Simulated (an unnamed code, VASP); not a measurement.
## One calculation of AlNi3, two programs

INCAR

```
  PREC = Accurate
  ENCUT = 520
  EDIFF = 1E-6
  ISMEAR = 0
  SIGMA = 0.1
  LREAL = False
  LASPH = True
  NELM = 150
  ALGO = Normal
  ISIF = 2
  LWAVE = False
  LCHARG = False
  ISPIN = 2
  MAGMOM = 0 0.3 0.3 0.3
  LORBIT = 11
  LMAXMIX = 4
  NBANDS = 28
```

KPOINTS

```
Automatic mesh
0
Gamma
  12 12 12
```

POSCAR

```
AlNi3
1.0
    3.5666788946      0.0000000000      0.0000000000
    0.0000000000      3.5666788946      0.0000000000
    0.0000000000      0.0000000000      3.5666788946
Al Ni
1 3
Direct
    0.0000000000      0.0000000000      0.0000000000
    0.0000000000      0.5000000000      0.5000000000
    0.5000000000      0.0000000000      0.5000000000
    0.5000000000      0.5000000000      0.0000000000
```

Input for the unnamed code:

```yaml
crystal:
  lattice:
    - [3.5666788946, 0.0, 0.0]
    - [0.0, 3.5666788946, 0.0]
    - [0.0, 0.0, 3.5666788946]
  atoms:
    - { symbol: Al, position: [0.0, 0.0, 0.0] }
    - { symbol: Ni, position: [0.0, 0.5, 0.5], spin: 0.3 }
    - { symbol: Ni, position: [0.5, 0.0, 0.5], spin: 0.3 }
    - { symbol: Ni, position: [0.5, 0.5, 0.0], spin: 0.3 }
basis:
  ecutwfc: 420
kpoints:
  mp_grid: { grid: [12, 12, 12] }
  band_path:
    path:
      - [[0.0, 0.0, 0.0], [0.0, 0.5, 0.0], [0.5, 0.5, 0.0], [0.0, 0.0, 0.0], [0.5, 0.5, 0.5], [0.0, 0.5, 0.0]]
      - [[0.5, 0.5, 0.5], [0.5, 0.5, 0.0]]
    npoints: 14
hamiltonian:
  xc: lda
scf:
  occupations: { method: gaussian, width: 0.1 }
  n_extra_bands: 10
output:
  forces: true
  stress: true
  eigenvalues: true
  populations: true
  dos: { projected: true, de: 0.02, nscf_kmesh: { grid: [18, 18, 18] } }
  bader: true
magnetization:
  spin_polarized: true
```

Alike in both runs: task single point; functional LDA; k mesh 12 × 12 × 12; occupations gaussian, width 0.1 eV; collinear spin.

```csv
,VASP,unnamed code
version,VASP 6.6.1,unnamed code
potentials or method,"VASP PAW LDA potentials, release 64 (Al, Ni)","scalar-relativistic, plane waves, PAW"
plane-wave cutoff (eV),520,420
valence electrons in the cell,33,57
```

```tsv
	VASP	unnamed code	unnamed code less VASP
gap on the k mesh at the Fermi level (eV)	none	none	-
pressure (GPa)	-13.5	-13.8	-0.27
net moment per atom (μB)	0.13	0.15	+0.023
size of the moment on the site where the two differ most (μB)	0.18	0.22	+0.041
```

LDA's correlation is that of Perdew and Zunger in VASP and of Perdew and Wang (1992) in the unnamed code. Site moments also hang on the region over which each program counts them. A gap of «none» marks a metal or a gap that the smearing closes. VASP's potentials hold 33 valence electrons a cell and the unnamed code's 57, so a difference there can come from the potentials and not from the codes.

Cost of the runs:

- unnamed code: 94 s of wall time on 1 thread of an Intel Xeon at 2.7 GHz, started by `dft run input.yaml --threads 1 --pin off --max-ram 2560MiB --backend cpu --events-out ev --progress --plain --runs-dir out`.

Each run was timed once on a shared host, so it is rough. A time includes anything else that the run computed. The unnamed code was a development build.
